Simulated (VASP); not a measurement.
# BiO4 (I-43m) in VASP: relaxation of cell and atoms with PBE

Aim: the relaxation of cell and atoms of BiO4 with PBE.

Everything below comes from runs of VASP 6.6.1. Logs are shortened: lines on timing, memory, paths and dates and some standing lists are left out, and cuts for length are marked.

## 1. The cell of the first run

Symmetry: I-43m, No. 217, cubic system. Conventional cell: a = 5.040 Å, b = 5.040 Å, c = 5.040 Å, α = 90.00°, β = 90.00°, γ = 90.00°. Within 2.5 Å of Bi (site symmetry -43m) lie 8 O at 1.90 to 2.46 Å. Within 2.6 Å of O (site symmetry 3m) lie 2 Bi at 1.90 to 2.46 Å and 6 O at 2.56 Å.

## 2. Relaxation of cell and atoms, PBE

INCAR

```
ALGO = Normal
EDIFF = 1E-7
EDIFFG = -0.08
ENCUT = 600
GGA = PE
GGA_COMPAT = F
IBRION = 2
ISIF = 3
ISMEAR = 0
LASPH = T
LCHARG = F
LREAL = F
LWAVE = F
NELM = 120
NELMIN = 4
NSW = 36
PREC = Accurate
SIGMA = 0.2
```

KPOINTS

```
k-points
0
Gamma
  5 5 5
```

POSCAR

```
BiO4
1.0
   -2.5200000000      2.5200000000      2.5200000000
    2.5200000000     -2.5200000000      2.5200000000
    2.5200000000      2.5200000000     -2.5200000000
Bi O
1 4
Direct
    0.0000000000      0.0000000000      0.0000000000
    0.4360000000      0.4360000000      0.4360000000
    0.0000000000      0.5640000000      0.0000000000
    0.0000000000      0.0000000000      0.5640000000
    0.5640000000      0.0000000000      0.0000000000
```

Potentials or basis: VASP PAW PBE potentials, release 64 (Bi_d, O).

Started as:

```
$ cat potpaw_PBE.64/Bi_d/POTCAR potpaw_PBE.64/O/POTCAR > POTCAR
$ mpirun -np 1 vasp_std > vasp.out
```

OUTCAR:

```text
EDIFF = 1E-7
   EDIFFG = -0.08
   ENCUT = 600
   GGA = PE
   IBRION = 2
   ISIF = 3
   ISMEAR = 0
   LASPH = T
   LREAL = F
   NELM = 120
   NELMIN = 4
   NSW = 36
   PREC = Accurate

 ion  position               nearest neighbor table
   1  0.000  0.000  0.000-   2 1.90   3 1.90   4 1.90   5 1.90   3 2.46   4 2.46   5 2.46   2 2.46

   2  0.436  0.436  0.436-   1 1.90   1 2.46
   3  0.000  0.564  0.000-   1 1.90   1 2.46
   4  0.000  0.000  0.564-   1 1.90   1 2.46
   5  0.564  0.000  0.000-   1 1.90   1 2.46

  LATTYP: Found a body centered cubic cell.
 ALAT       =     5.0400000000

  Lattice vectors:

 A1 = (  -2.5200000000,   2.5200000000,   2.5200000000)
 A2 = (   2.5200000000,  -2.5200000000,   2.5200000000)
 A3 = (   2.5200000000,   2.5200000000,  -2.5200000000)

Analysis of symmetry for initial positions (statically):
=====================================================================
 Subroutine PRICEL returns:
 Original cell was already a primitive cell.

 Routine SETGRP: Setting up the symmetry group for a
 body centered cubic supercell.

 Subroutine GETGRP returns: Found 24 space group operations
 (whereof 24 operations were pure point group operations)
 out of a pool of 48 trial point group operations.

The static configuration has the point symmetry T_d .

Analysis of symmetry for dynamics (positions and initial velocities):
=====================================================================
 Subroutine PRICEL returns:
 Original cell was already a primitive cell.

 Routine SETGRP: Setting up the symmetry group for a
 body centered cubic supercell.

 Subroutine GETGRP returns: Found 24 space group operations
 (whereof 24 operations were pure point group operations)
 out of a pool of 48 trial point group operations.

The dynamic configuration has the point symmetry T_d .

 Subroutine INISYM returns: Found 24 space group operations
 (whereof 24 operations are pure point group operations),
 and found     1 'primitive' translations

----------------------------------------------------------------------------------------

                                     Primitive cell

  volume of cell :      64.0120

  direct lattice vectors                    reciprocal lattice vectors
    -2.520000000  2.520000000  2.520000000     0.000000000  0.198412698  0.198412698
     2.520000000 -2.520000000  2.520000000     0.198412698  0.000000000  0.198412698
     2.520000000  2.520000000 -2.520000000     0.198412698  0.198412698  0.000000000

  length of vectors
     4.364768035  4.364768035  4.364768035     0.280597929  0.280597929  0.280597929

  position of ions in fractional coordinates (direct lattice)
     0.000000000  0.000000000  0.000000000
     0.436000000  0.436000000  0.436000000
     0.000000000  0.564000000  0.000000000
     0.000000000  0.000000000  0.564000000
     0.564000000  0.000000000  0.000000000

  ion indices of the primitive-cell ions
   primitive index   ion index
                 1           1
                 2           2
                 3           3
                 4           4
                 5           5

----------------------------------------------------------------------------------------

 KPOINTS: k-points

Automatic generation of k-mesh.
 Grid dimensions read from file:
 generate k-points for:    5    5    5

 Generating k-lattice:

  Cartesian coordinates                     Fractional coordinates (reciprocal lattice)
     0.000000000  0.039682540  0.039682540     0.200000000  0.000000000  0.000000000
     0.039682540  0.000000000  0.039682540     0.000000000  0.200000000  0.000000000
     0.039682540  0.039682540  0.000000000     0.000000000  0.000000000  0.200000000

  Length of vectors
     0.056119586  0.056119586  0.056119586

  Shift w.r.t. Gamma in fractional coordinates (k-lattice)
     0.000000000  0.000000000  0.000000000

 Subroutine IBZKPT returns following result:
 ===========================================

 Found     10 irreducible k-points:

 Following reciprocal coordinates:
            Coordinates               Weight
  0.000000  0.000000  0.000000      1.000000
  0.200000  0.000000  0.000000     12.000000
  0.400000  0.000000  0.000000     12.000000
  0.200000  0.200000  0.000000     24.000000
  0.400000  0.200000  0.000000     24.000000
  0.200000  0.200000  0.200000      8.000000
 -0.200000  0.200000  0.200000      6.000000
 -0.400000  0.400000  0.200000     24.000000
 -0.400000 -0.400000  0.200000      8.000000
 -0.400000  0.400000  0.400000      6.000000
   k-points           NKPTS =     10   k-points in BZ     NKDIM =     10   number of bands    NBANDS=     23
   number of dos      NEDOS =    301   number of ions     NIONS =      5
   total plane-waves  NPLWV =  46656
   dimension x,y,z NGX =    36 NGY =   36 NGZ =   36
   dimension x,y,z NGXF=    72 NGYF=   72 NGZF=   72
   ions per type =               1   4
   NGX,Y,Z   is equivalent  to a cutoff of  13.71, 13.71, 13.71 a.u.
   NGXF,Y,Z  is equivalent  to a cutoff of  27.42, 27.42, 27.42 a.u.
 SYSTEM =  unknown system
   PREC   = accura    normal or accurate (medium, high low for compatibility)
   ISTART =      0    job   : 0-new  1-cont  2-samecut
   ICHARG =      2    charge: 1-file 2-atom 10-const
   ISPIN  =      1    spin polarized calculation?
   LNONCOLLINEAR =      F non collinear calculations
   LSORBIT =      F    spin-orbit coupling
   LASPH  =      T    aspherical Exc in radial PAW
   ENCUT  =  600.0 eV  44.10 Ry    6.64 a.u.   8.72  8.72  8.72*2*pi/ulx,y,z
   NELM   =    120;   NELMIN=  4; NELMDL= -5     # of ELM steps
   EDIFF  = 0.1E-06   stopping-criterion for ELM
   LREAL  =      F    real-space projection
   EDIFFG = -.8E-01   stopping-criterion for IOM
   NSW    =     36    number of steps for IOM
   IBRION =      2    ionic relax: 0-MD 1-quasi-New 2-CG
   NFREE  =      1    steps in history (QN), initial steepest desc. (CG)
   ISIF   =      3    stress and relaxation
   ISYM   =      2    0-nonsym 1-usesym 2-fastsym
   POTIM  = 0.5000    time-step for ionic-motion
   TEBEG  =    0.0;   TEEND  =   0.0 temperature during run
   PSTRESS=    0.0 pullay stress
   NELECT =      39.0000    total number of electrons
   NUPDOWN=      -1.0000    fix difference up-down
   EMIN   =  10.00;   EMAX   =-10.00  energy-range for DOS
   EFERMI =   0.00;   METHOD = LEGACY
   ISMEAR =     0;   SIGMA  =   0.20  broadening in eV -4-tet -1-fermi 0-gaus
   EFERMI_NEDOS =   21; number of points for ismear=-14 and -15
   IALGO  =     38    algorithm
   IMIX   =      4    mixing-type and parameters
     AMIX     =   0.40;   BMIX     =  1.00
     AMIX_MAG =   1.60;   BMIX_MAG =  1.00
  volume/ion in A,a.u.               =      12.80        86.39
  Fermi-wavevector in a.u.,A,eV,Ry     =   1.387850  2.622656 26.206553  1.926127
  Thomas-Fermi vector in A             =   2.512032
   LORBIT       =      0    0 simple, 1 ext, 2 COOP (PROOUT), +10 PAW based schemes
   GGA     = PE    functional components
   LHFCALC =     F    Hartree Fock is set to
   AEXX    =    0.0000 exact exchange contribution
   IVDW    =     0    specifies the selected vdW correction
   LEPSILON=     F    determine dielectric tensor
   LRPA    =     F    only Hartree local field effects (RPA)
 conjugate gradient relaxation of ions
 non-spin polarized calculation
 Gauss-broadening in eV      SIGMA  =   0.20
  energy-cutoff  :      600.00
  volume of cell :       64.01
 maximum number of plane-waves:      2144
   NGX = 17   NGY = 17   NGZ = 17

--------------------------------------- Ionic step        1  -------------------------------------------

 number of electron      38.9999997 magnetization

 Free energy of the ion-electron system (eV)
  ---------------------------------------------------
  ext. energy  EPLUGINS =         0.00000000
  ---------------------------------------------------
  free energy    TOTEN  =       -19.85148660 eV

  energy without entropy =      -19.69777919  energy(sigma->0) =      -19.77463290

------------------------ aborting loop because EDIFF is reached ----------------------------------------

  FORCE on cell =-STRESS in cart. coord.  units (eV):
  Direction    XX          YY          ZZ          XY          YZ          ZX
  --------------------------------------------------------------------------------------
  -------------------------------------------------------------------------------------
  Total       10.9210194     10.9210194     10.9210194      0.0000000     -0.0000000     -0.0000000
  in kB      273.3456374    273.3456374    273.3456374      0.0000000     -0.0000000     -0.0000000
  external PRESSURE =     273.3456374 kB  Pullay stress =       0.0000000 kB
[... 98 lines left out ...]
  FREE ENERGIE OF THE ION-ELECTRON SYSTEM (eV)
  ---------------------------------------------------
  free  energy   TOTEN  =       -21.1463131534 eV

  energy  without entropy=      -20.9974804902  energy(sigma->0) =      -21.07189682

 E-fermi :   1.6802     XC(G=0):  -9.8551

 val. band max:        1.6768379768   @ k =   0.2000   0.2000   0.0000
 cond. band min:       1.7154047310   @ k =   0.4000   0.0000   0.0000
 fundamental gap:      0.0385667542
 Fermi energy:         1.6802060169

 k-point     1 :       0.0000    0.0000    0.0000
  band No.  band energies     occupation
      1     -20.4473      2.00000
      2     -20.4473      2.00000
      3     -20.4473      2.00000
      4     -20.0651      2.00000
      5     -20.0651      2.00000
      6     -16.8170      2.00000
[... 249 lines left out ...]
     22       4.6356      0.00000
     23       8.4735      0.00000

[... ionic steps 4 to 8 ...]

--------------------------------------- Ionic step        9  -------------------------------------------

 number of electron      39.0000003 magnetization

------------------------ aborting loop because EDIFF is reached ----------------------------------------

  FORCE on cell =-STRESS in cart. coord.  units (eV):
  Direction    XX          YY          ZZ          XY          YZ          ZX
  --------------------------------------------------------------------------------------
  -------------------------------------------------------------------------------------
  Total        0.0957763      0.0957763      0.0957763      0.0000000      0.0000000      0.0000000
  in kB        2.2928074      2.2928074      2.2928074      0.0000000      0.0000000      0.0000000
  external PRESSURE =       2.2928074 kB  Pullay stress =       0.0000000 kB
[... 63 lines left out ...]
  energy  without entropy=      -21.1667933464  energy(sigma->0) =      -21.23409543

--------------------------------------- Ionic step       11  -------------------------------------------

 number of electron      39.0000010 magnetization

 Free energy of the ion-electron system (eV)
  ---------------------------------------------------
  ext. energy  EPLUGINS =         0.00000000
  ---------------------------------------------------
  free energy    TOTEN  =       -21.32995526 eV

  energy without entropy =      -21.19986100  energy(sigma->0) =      -21.26490813

 E-fermi :   2.4533     XC(G=0): -10.2151

 val. band max:        2.4129898047   @ k =   0.4000   0.2000   0.0000
 cond. band min:       2.4958174256   @ k =   0.2000   0.2000   0.0000
 fundamental gap:      0.0828276210
 Fermi energy:         2.4532953430

 k-point     1 :       0.0000    0.0000    0.0000
  band No.  band energies     occupation
      1     -19.7057      2.00000
      2     -19.7057      2.00000
      3     -19.7057      2.00000
      4     -19.3473      2.00000
      5     -19.3473      2.00000
      6     -16.3795      2.00000
[... 281 lines left out ...]
  FREE ENERGIE OF THE ION-ELECTRON SYSTEM (eV)
  ---------------------------------------------------
  free  energy   TOTEN  =       -21.3299552572 eV

  energy  without entropy=      -21.1998609979  energy(sigma->0) =      -21.26490813

 reached required accuracy - stopping structural energy minimisation
```

Run time: 2.7 min. Hardware: 1 thread of Intel Xeon 8481C, shared host; peak memory 0.22 GiB.

What came out:

* Free energy: -21.3300 eV
* Relaxed volume: 13.39 Å³/atom
* Relaxed cell: a = 4.430 Å, b = 4.430 Å, c = 4.430 Å, α = 109.47°, β = 109.47°, γ = 109.47°
* Space group after relaxing (to 0.1 Å): Im-3m (No. 229)
* Energy gained by relaxing: 295.7 meV/atom
* Ionic steps: 11
* Pressure after relaxing: -0.3 GPa
* Band gap on the k mesh: zero (an odd number of electrons rules out a gap without spin polarisation)

Forces in eV/Å, atoms in the order of the input:
```
Bi   0.000  0.000  0.000
O    0.001  0.001  0.001
O   -0.001  0.001 -0.001
O   -0.001 -0.001  0.001
O    0.001 -0.001 -0.001
```

The path:
```
step  energy change (eV)  largest force (eV/Å)  pressure (GPa)  volume (Å³)
   1              0.0000                4.1240           27.33        64.01
   2             -0.3982                0.4282          -13.92        86.45
   3             -1.2948                0.2101           -3.38        73.75
   4             -1.2994                0.2925           -2.61        73.28
   5             -1.3003                0.3617           -1.97        72.92
   6             -1.3389                0.3522           -1.14        71.39
   7             -1.3917                0.3626            2.71        66.92
   8             -1.4166                0.2919            1.94        66.92
   9             -1.4670                0.1307            0.23        66.93
  10             -1.4499                0.2095            0.87        66.93
  11             -1.4785                0.0024           -0.29        66.93
```

Final structure:
```
CELL_PARAMETERS angstrom
-2.55771 2.55771 2.55771
2.55771 -2.55771 2.55771
2.55771 2.55771 -2.55771
ATOMIC_POSITIONS crystal
Bi 0.00000 0.00000 0.00000
O 0.49980 0.49980 0.49980
O 0.00000 0.50020 0.00000
O 0.00000 0.00000 0.50020
O 0.50020 0.00000 0.00000
```

Caveat: spin-orbit coupling is left out, which moves the levels of the heavy elements; an odd number of electrons without spin polarisation forces a metal; a magnetic or distorted state may lie lower.

The gap in the log of VASP goes by the Fermi energy; the results here count the filled bands.